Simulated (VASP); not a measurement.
Input of a VASP 6.6.1 run:

File INCAR:

```
SYSTEM = B16As15H
ALGO = Normal
EDIFF = 1E-7
EDIFFG = -0.03
ENCUT = 450
GGA = PE
GGA_COMPAT = .False.
IBRION = 2
ISIF = 2
ISMEAR = 0
LASPH = .True.
LCHARG = .False.
LREAL = Auto
LWAVE = .False.
NELECT = 122.0
NELM = 120
NELMIN = 4
NSW = 100
PREC = Accurate
SIGMA = 0.01
```

The input KPOINTS:

```
Automatic mesh
0
Gamma
  1 1 1
  0.25 0.25 0.25
```

Contents of POSCAR:

```
B16As15H
1.0
   -4.8093418000      4.8093418000     -4.8093418000
    4.8093418000      4.8093418000      4.8093418000
    4.8093418000     -4.8093418000     -4.8093418000
B As H
16 15 1
Direct
    0.0000000000      0.0000000000      0.7500000000
    0.0000000000      0.2500000000      0.5000000000
    0.0000000000      0.5000000000      0.2500000000
    0.0000000000      0.7500000000      0.0000000000
    0.2500000000      0.0000000000      0.5000000000
    0.2500000000      0.2500000000      0.2500000000
    0.2500000000      0.5000000000      0.0000000000
    0.2500000000      0.7500000000      0.7500000000
    0.5000000000      0.0000000000      0.2500000000
    0.5000000000      0.2500000000      0.0000000000
    0.5000000000      0.5000000000      0.7500000000
    0.5000000000      0.7500000000      0.5000000000
    0.7500000000      0.0000000000      0.0000000000
    0.7500000000      0.2500000000      0.7500000000
    0.7500000000      0.5000000000      0.5000000000
    0.7500000000      0.7500000000      0.2500000000
    0.0000000000      0.0000000000      0.0000000000
    0.0000000000      0.2500000000      0.7500000000
    0.0000000000      0.5000000000      0.5000000000
    0.0000000000      0.7500000000      0.2500000000
    0.2500000000      0.0000000000      0.7500000000
    0.2500000000      0.2500000000      0.5000000000
    0.2500000000      0.5000000000      0.2500000000
    0.2500000000      0.7500000000      0.0000000000
    0.5000000000      0.0000000000      0.5000000000
    0.5000000000      0.2500000000      0.2500000000
    0.5000000000      0.5000000000      0.0000000000
    0.5000000000      0.7500000000      0.7500000000
    0.7500000000      0.0000000000      0.2500000000
    0.7500000000      0.2500000000      0.0000000000
    0.7500000000      0.7500000000      0.5000000000
    0.7500000000      0.5000000000      0.7500000000
```

Potentials or basis: VASP PAW PBE potentials, release 64 (B, As, H).

Command:

```sh
$ cat potpaw_PBE.64/B/POTCAR potpaw_PBE.64/As/POTCAR potpaw_PBE.64/H/POTCAR > POTCAR
$ mpirun -np 1 vasp_std > vasp.out
```

(1) Predict the energy gained by relaxing.

Results:

(1) 14.5 meV/atom.

Caveat: the k points lie up to 0.92 Å⁻¹ apart, too coarse for converged energies, forces and pressures; the cell carries a net charge on a neutralising background, which shifts energy and pressure.

Time and hardware: the PBE relaxation behind this (32 atoms in its input) took 9.8 min of wall time on one MPI rank of virtual AMD Turin. The host was shared with other jobs, which can slow a run.
